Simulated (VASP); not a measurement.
# Ni (Fm-3m) in VASP: further runs

Ni is run at these levels: LDA; tasks: single point.

Everything below comes from runs of VASP 6.6.1. Logs are shortened: lines on timing, memory, paths and dates and some standing lists are left out, and cuts for length are marked.

**1. The cell of the first run**

Symmetry: Fm-3m, No. 225, cubic system. Conventional cell: a = 3.354 Å, b = 3.354 Å, c = 3.354 Å, α = 90.00°, β = 90.00°, γ = 90.00°. Within 3.1 Å of Ni (site symmetry m-3m) lie 12 Ni at 2.37 Å.

**2. Single point, LDA**

Input file INCAR:

```
PREC = Accurate ; ENCUT = 520
EDIFF = 1E-6 ; ISMEAR = 0
SIGMA = 0.15 ; LREAL = False
LASPH = True ; NELM = 100
ALGO = Normal ; ISIF = 2
LWAVE = False ; LCHARG = False
NBANDS = 11
```

Input file KPOINTS:

```
Automatic mesh
0
Gamma
  24 24 24
```

Input file POSCAR:

```
Ni
1.0
    0.0000000000      1.6770265810      1.6770265810
    1.6770265810      0.0000000000      1.6770265810
    1.6770265810      1.6770265810      0.0000000000
Ni
1
Direct
    0.0000000000      0.0000000000      0.0000000000
```

Potentials or basis: VASP PAW LDA potentials, release 64 (Ni).

Command:

```
$ cat potpaw_LDA.64/Ni/POTCAR > POTCAR
$ mpirun -np 1 vasp_std > vasp.out
```

OUTCAR:

```text
PREC = Accurate
   ENCUT = 520
   EDIFF = 1E-6
   ISMEAR = 0
   LREAL = False
   LASPH = True
   NELM = 100
   ISIF = 2

 ion  position               nearest neighbor table
   1  0.000  0.000  0.000-

  LATTYP: Found a face centered cubic cell.
 ALAT       =     3.3540531620

  Lattice vectors:

 A1 = (   0.0000000000,   1.6770265810,   1.6770265810)
 A2 = (   1.6770265810,   0.0000000000,   1.6770265810)
 A3 = (   1.6770265810,   1.6770265810,   0.0000000000)

Analysis of symmetry for initial positions (statically):
=====================================================================
 Subroutine PRICEL returns:
 Original cell was already a primitive cell.

 Routine SETGRP: Setting up the symmetry group for a
 face centered cubic supercell.

 Subroutine GETGRP returns: Found 48 space group operations
 (whereof 48 operations were pure point group operations)
 out of a pool of 48 trial point group operations.

The static configuration has the point symmetry O_h .

Analysis of symmetry for dynamics (positions and initial velocities):
=====================================================================
 Subroutine PRICEL returns:
 Original cell was already a primitive cell.

 Routine SETGRP: Setting up the symmetry group for a
 face centered cubic supercell.

 Subroutine GETGRP returns: Found 48 space group operations
 (whereof 48 operations were pure point group operations)
 out of a pool of 48 trial point group operations.

The dynamic configuration has the point symmetry O_h .

 Subroutine INISYM returns: Found 48 space group operations
 (whereof 48 operations are pure point group operations),
 and found     1 'primitive' translations

----------------------------------------------------------------------------------------

                                     Primitive cell

  volume of cell :       9.4330

  direct lattice vectors                    reciprocal lattice vectors
     0.000000000  1.677026581  1.677026581    -0.298146735  0.298146735  0.298146735
     1.677026581  0.000000000  1.677026581     0.298146735 -0.298146735  0.298146735
     1.677026581  1.677026581  0.000000000     0.298146735  0.298146735 -0.298146735

  length of vectors
     2.371673735  2.371673735  2.371673735     0.516405294  0.516405294  0.516405294

  position of ions in fractional coordinates (direct lattice)
     0.000000000  0.000000000  0.000000000

  ion indices of the primitive-cell ions
   primitive index   ion index
                 1           1
[... 78 lines left out ...]
   ISIF   =      2    stress and relaxation
   ISYM   =      2    0-nonsym 1-usesym 2-fastsym
   POTIM  = 0.5000    time-step for ionic-motion
   TEBEG  =    0.0;   TEEND  =   0.0 temperature during run
   PSTRESS=    0.0 pullay stress
   NELECT =      10.0000    total number of electrons
   NUPDOWN=      -1.0000    fix difference up-down
   EMIN   =  10.00;   EMAX   =-10.00  energy-range for DOS
   EFERMI =   0.00;   METHOD = LEGACY
   ISMEAR =     0;   SIGMA  =   0.15  broadening in eV -4-tet -1-fermi 0-gaus
   EFERMI_NEDOS =   21; number of points for ismear=-14 and -15
   IALGO  =     38    algorithm
   IMIX   =      4    mixing-type and parameters
     AMIX     =   0.40;   BMIX     =  1.00
     AMIX_MAG =   1.60;   BMIX_MAG =  1.00
  volume/ion in A,a.u.               =       9.43        63.66
  Fermi-wavevector in a.u.,A,eV,Ry     =   1.669263  3.154451 37.911824  2.786440
  Thomas-Fermi vector in A             =   2.754967
   LORBIT       =      0    0 simple, 1 ext, 2 COOP (PROOUT), +10 PAW based schemes
   GGA     = CA    functional components
   LHFCALC =     F    Hartree Fock is set to
   AEXX    =    0.0000 exact exchange contribution
   IVDW    =     0    specifies the selected vdW correction
   LEPSILON=     F    determine dielectric tensor
   LRPA    =     F    only Hartree local field effects (RPA)
 non-spin polarized calculation
 Gauss-broadening in eV      SIGMA  =   0.15
  energy-cutoff  :      520.00
  volume of cell :        9.43
 maximum number of plane-waves:       271
 NGX is ok and might be reduce to    18
   NGX =  9   NGY =  9   NGZ =  9

 number of electron      10.0000007 magnetization

 Free energy of the ion-electron system (eV)
  ---------------------------------------------------
  ext. energy  EPLUGINS =         0.00000000
  ---------------------------------------------------
  free energy    TOTEN  =        -6.53293336 eV

  energy without entropy =       -6.49828003  energy(sigma->0) =       -6.51560670

 E-fermi :  11.1002     XC(G=0): -14.4791

 val. band max:       11.0975802818   @ k =   0.5000   0.0833   0.0000
 cond. band min:      11.1033000983   @ k =   0.4583   0.1250   0.0000
 fundamental gap:      0.0057198165
 Fermi energy:        11.1001740042

 k-point     1 :       0.0000    0.0000    0.0000
  band No.  band energies     occupation
      1       1.2300      2.00000
      2       8.7835      2.00000
      3       8.7835      2.00000
      4       8.7835      2.00000
      5      10.1812      2.00000
      6      10.1812      2.00000
      7      36.1774      0.00000
      8      41.1176      0.00000
      9      41.1176      0.00000
     10      41.1176      0.00000
     11      44.7521      0.00000
[... 309 lines left out ...]
 k-point    24 :       0.4583    0.0417    0.0000
  band No.  band energies     occupation
      1       5.7658      2.00000
      2       8.7135      2.00000
      3       8.7944      2.00000
      4       9.9467      2.00000
      5      11.0693      1.22901
      6      11.3667      0.01199
      7      19.0064      0.00000
      8      34.4985      0.00000
      9      37.4297      0.00000
     10      38.2330      0.00000
     11      41.9865      0.00000

 [... further k-points ...]

------------------------ aborting loop because EDIFF is reached ----------------------------------------

  FORCE on cell =-STRESS in cart. coord.  units (eV):
  Direction    XX          YY          ZZ          XY          YZ          ZX
  --------------------------------------------------------------------------------------
  -------------------------------------------------------------------------------------
  Total        0.9949232      0.9949232      0.9949232     -0.0000000     -0.0000000     -0.0000000
  in kB      168.9858367    168.9858367    168.9858367     -0.0000000     -0.0000000     -0.0000000
  external PRESSURE =     168.9858367 kB  Pullay stress =       0.0000000 kB

 VOLUME and BASIS-vectors are now :
 -----------------------------------------------------------------------------
  energy-cutoff  :      520.00
  volume of cell :        9.43
      direct lattice vectors                 reciprocal lattice vectors
     0.000000000  1.677026581  1.677026581    -0.298146735  0.298146735  0.298146735
     1.677026581  0.000000000  1.677026581     0.298146735 -0.298146735  0.298146735
     1.677026581  1.677026581  0.000000000     0.298146735  0.298146735 -0.298146735

 POSITION                                       TOTAL-FORCE (eV/Angst)
 -----------------------------------------------------------------------------------
      0.00000      0.00000      0.00000         0.000000      0.000000      0.000000
 -----------------------------------------------------------------------------------
    total drift:                               -0.000000     -0.000000     -0.000000

  FREE ENERGIE OF THE ION-ELECTRON SYSTEM (eV)
  ---------------------------------------------------
  free  energy   TOTEN  =        -6.5329333601 eV

  energy  without entropy=       -6.4982800310  energy(sigma->0) =       -6.51560670
```

Wall time 34 s (1 thread of Intel Xeon Platinum 8259CL at 2.50GHz (Skylake/Cascade Lake), shared host); peak memory 0.15 GiB.

What came out:

- Free energy: -6.5329 eV
- Pressure: 16.9 GPa
- Band gap on the k mesh: zero (band 5 reaches 11.31 eV, above the bottom of band 6 at 10.12 eV)

Levels at points of the mesh, in eV from the Fermi level:
```tsv
k point	band 2	band 3	band 4	band 5	band 6	band 7	band 8	band 9
(0.00, 0.00, 0.00)	-2.32	-2.32	-2.32	-0.92	-0.92	25.08	30.02	30.02
(0.50, 0.00, 0.00)	-2.37	-2.37	-0.38	-0.01	-0.01	7.14	23.53	27.32
(0.50, 0.50, 0.00)	-4.58	-0.01	0.21	0.21	2.71	10.91	16.31	16.31
```

Caveat: the run has no spin polarisation. Spin polarisation is off, so any magnetic state and its effect on volume and gap are missing.

**3. Single point, LDA**

This run uses another cell than the first one, of 10.04 Å³/atom, 1.064 times its volume.

Input file INCAR:

```
SYSTEM = Ni
PREC = Accurate
ENCUT = 520
EDIFF = 1E-6
ISMEAR = 0
SIGMA = 0.15
LREAL = .FALSE.
LASPH = .TRUE.
NELM = 100
ALGO = Fast
ISIF = 2
LWAVE = .FALSE.
LCHARG = .FALSE.
GGA = CA
NBANDS = 11
```

Input file KPOINTS:

```
regular mesh
0
G
  24 24 24
  0 0 0
```

Input file POSCAR:

```
Ni
1.0
    0.0000000000      1.7119891795      1.7119891795
    1.7119891795      0.0000000000      1.7119891795
    1.7119891795      1.7119891795      0.0000000000
Ni
1
Direct
    0.0000000000      0.0000000000      0.0000000000
```

Potentials or basis: VASP PAW LDA potentials, release 64 (Ni).

Command:

```
$ cat potpaw_LDA.64/Ni/POTCAR > POTCAR
$ mpirun -np 1 vasp_std > vasp.out
```

OUTCAR:

```text
SYSTEM = Ni
   PREC = Accurate
   ENCUT = 520
   EDIFF = 1E-6
   ISMEAR = 0
   LREAL = .FALSE.
   LASPH = .TRUE.
   NELM = 100
   ISIF = 2
   GGA = CA

 ion  position               nearest neighbor table
   1  0.000  0.000  0.000-

  LATTYP: Found a face centered cubic cell.
 ALAT       =     3.4239783590

  Lattice vectors:

 A1 = (   0.0000000000,   1.7119891795,   1.7119891795)
 A2 = (   1.7119891795,   0.0000000000,   1.7119891795)
 A3 = (   1.7119891795,   1.7119891795,   0.0000000000)

Analysis of symmetry for initial positions (statically):
=====================================================================
 Subroutine PRICEL returns:
 Original cell was already a primitive cell.

 Routine SETGRP: Setting up the symmetry group for a
 face centered cubic supercell.

 Subroutine GETGRP returns: Found 48 space group operations
 (whereof 48 operations were pure point group operations)
 out of a pool of 48 trial point group operations.

The static configuration has the point symmetry O_h .

Analysis of symmetry for dynamics (positions and initial velocities):
=====================================================================
 Subroutine PRICEL returns:
[... 162 lines left out ...]
 cond. band min:      10.0921775187   @ k =   0.4583   0.1250   0.0000
 fundamental gap:      0.0051535036
 Fermi energy:        10.0918721010

 k-point     1 :       0.0000    0.0000    0.0000
  band No.  band energies     occupation
      1       0.6922      2.00000
      2       7.9787      2.00000
      3       7.9787      2.00000
      4       7.9787      2.00000
      5       9.2535      2.00000
      6       9.2535      2.00000
      7      34.6763      0.00000
      8      39.1091      0.00000
      9      39.1091      0.00000
     10      39.1091      0.00000
     11      42.4368      0.00000
[... 309 lines left out ...]
 k-point    24 :       0.4583    0.0417    0.0000
  band No.  band energies     occupation
      1       5.1555      2.00000
      2       7.9202      2.00000
      3       7.9930      2.00000
      4       9.0719      2.00000
      5      10.0614      1.22618
      6      10.3606      0.01130
      7      17.5034      0.00000
      8      32.9966      0.00000
      9      35.3430      0.00000
     10      36.0972      0.00000
     11      39.8664      0.00000

 [... further k-points ...]
[... 5 lines left out ...]
  --------------------------------------------------------------------------------------
  -------------------------------------------------------------------------------------
  Total       -0.0905562     -0.0905562     -0.0905562      0.0000000      0.0000000     -0.0000000
  in kB      -14.4575768    -14.4575768    -14.4575768      0.0000000      0.0000000     -0.0000000
  external PRESSURE =     -14.4575768 kB  Pullay stress =       0.0000000 kB

 VOLUME and BASIS-vectors are now :
 -----------------------------------------------------------------------------
  energy-cutoff  :      520.00
  volume of cell :       10.04
      direct lattice vectors                 reciprocal lattice vectors
     0.000000000  1.711989179  1.711989179    -0.292057921  0.292057921  0.292057921
     1.711989179  0.000000000  1.711989179     0.292057921 -0.292057921  0.292057921
     1.711989179  1.711989179  0.000000000     0.292057921  0.292057921 -0.292057921

 POSITION                                       TOTAL-FORCE (eV/Angst)
 -----------------------------------------------------------------------------------
      0.00000      0.00000      0.00000         0.000000      0.000000      0.000000
 -----------------------------------------------------------------------------------
    total drift:                                0.000000     -0.000000     -0.000000

  FREE ENERGIE OF THE ION-ELECTRON SYSTEM (eV)
  ---------------------------------------------------
  free  energy   TOTEN  =        -6.5607049916 eV

  energy  without entropy=       -6.5237650696  energy(sigma->0) =       -6.54223503
```

stdout:

```text
POSCAR found type information on POSCAR Ni
 POSCAR found :  1 types and       1 ions
 scaLAPACK will be used
 LDA part: xc-table for (Slater(with rela. corr.)+CA(PZ))
 , standard interpolation
 POSCAR, INCAR and KPOINTS ok, starting setup
 FFT: planning ... GRIDC
 FFT: planning ... GRID_SOFT
 FFT: planning ... GRID
 WAVECAR not read
 entering main loop
```

Run time: 37 s. Hardware: 1 thread of Intel Xeon Platinum 8259CL at 2.50GHz (Skylake/Cascade Lake), shared host; peak memory 0.15 GiB.

Results:

```yaml
Free_energy: -6.5607 eV
Pressure: -1.4 GPa
Band_gap_on_the_k_mesh: zero (band 5 reaches 10.28 eV, above the bottom of band 6 at 9.20 eV)
```

Caveat: the run has no spin polarisation. Spin polarisation is off, so any magnetic state and its effect on volume and gap are missing.

**4. Single point, LDA**

This run uses another cell than the first one, of 10.64 Å³/atom, 1.128 times its volume.

Input file INCAR:

```
  ALGO = Fast
  EDIFF = 1E-6
  ENCUT = 520
  GGA = CA
  ISIF = 2
  ISMEAR = 0
  LASPH = T
  LCHARG = F
  LREAL = F
  LWAVE = F
  NBANDS = 11
  NELM = 100
  PREC = Accurate
  SIGMA = 0.15
```

Input file KPOINTS:

```
k-points
0
Gamma
  24 24 24
```

Input file POSCAR:

```
Ni
1.0
    0.0000000000      1.7455396617      1.7455396617
    1.7455396617      0.0000000000      1.7455396617
    1.7455396617      1.7455396617      0.0000000000
Ni
1
Direct
    0.0000000000      0.0000000000      0.0000000000
```

Command:

```
$ cat potpaw_LDA.64/Ni/POTCAR > POTCAR
$ mpirun -np 1 vasp_std > vasp.out
```

It took 39 s on 1 thread of Intel Xeon Platinum 8259CL at 2.50GHz (Skylake/Cascade Lake), shared host; peak memory 0.16 GiB.

It converged, with:

* Free energy: -6.5317 eV
* Pressure: -13.6 GPa
* Band gap on the k mesh: zero (band 5 reaches 9.37 eV, above the bottom of band 6 at 8.39 eV)

Levels at points of the mesh, in eV from the Fermi level:
| k point | band 2 | band 3 | band 4 | band 5 | band 6 | band 7 | band 8 | band 9 |
| --- | --- | --- | --- | --- | --- | --- | --- | --- |
| (0.00, 0.00, 0.00) | -1.94 | -1.94 | -1.94 | -0.77 | -0.77 | 24.11 | 28.08 | 28.08 |
| (0.50, 0.00, 0.00) | -1.97 | -1.97 | -0.13 | -0.01 | -0.01 | 6.22 | 22.62 | 25.16 |
| (0.50, 0.50, 0.00) | -3.83 | -0.01 | 0.17 | 0.17 | 2.64 | 9.77 | 15.16 | 15.16 |

Caveat: the run has no spin polarisation. Spin polarisation is off, so any magnetic state and its effect on volume and gap are missing.

[end of part 1 of 2]
